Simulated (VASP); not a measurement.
Here is a VASP 6.6.1 calculation.

Contents of POSCAR:

```
TePb
1.0
    0.0000000000      3.2943690292      3.2943690292
    3.2943690292      0.0000000000      3.2943690292
    3.2943690292      3.2943690292      0.0000000000
Pb Te
1 1
Direct
    0.0000000000      0.0000000000      0.0000000000
    0.5000000000      0.5000000000      0.5000000000
```

INCAR.step1

```
ALGO = Normal ; EDIFF = 1E-4
ENCUT = 520 ; GGA = PE
ISMEAR = -1 ; LASPH = True
LCHARG = False ; LREAL = False
LWAVE = True ; NBANDS = 17
NELM = 80 ; PREC = Accurate
SIGMA = 0.05
```

File INCAR.step2:

```
ALGO = Normal ; EDIFF = 1E-7
ENCUT = 520 ; ISIF = 2
ISMEAR = -1 ; ISTART = 1
IVDW = 12 ; LASPH = True
LCHARG = True ; LELF = True
LMIXTAU = True ; LREAL = False
LVHAR = True ; LWAVE = False
METAGGA = R2SCAN ; NBANDS = 17
NELM = 80 ; PREC = Accurate
SIGMA = 0.05 ; VDW_A1 = 0.49484001
VDW_A2 = 5.73083694 ; VDW_S6 = 1.0
VDW_S8 = 0.78981345
```

The input KPOINTS:

```
k-points
0
Gamma
  7 7 7
```

Potentials or basis: VASP PAW PBE potentials, release 64 (Pb_d, Te).

Command:

```sh
$ cat potpaw_PBE.64/Pb_d/POTCAR potpaw_PBE.64/Te/POTCAR > POTCAR
$ cp INCAR.step1 INCAR
$ mpirun -np 1 vasp_std > vasp.out
$ cp INCAR.step2 INCAR
$ mpirun -np 1 vasp_std > vasp.out
```

(1) Predict the dispersion energy per atom.

(2) What does it give for the pressure?

## Answers

(1) -0.179 eV.

(2) -1.6 GPa.

Caveat: the PAW data sets were made with another functional, which shifts forces and pressure a little.

The r2SCAN+D3(BJ) single point behind this (2 atoms in its input) took 48 s (wall time) on one MPI rank of Intel Xeon 6975P-C (Granite Rapids). The host was shared with other jobs.
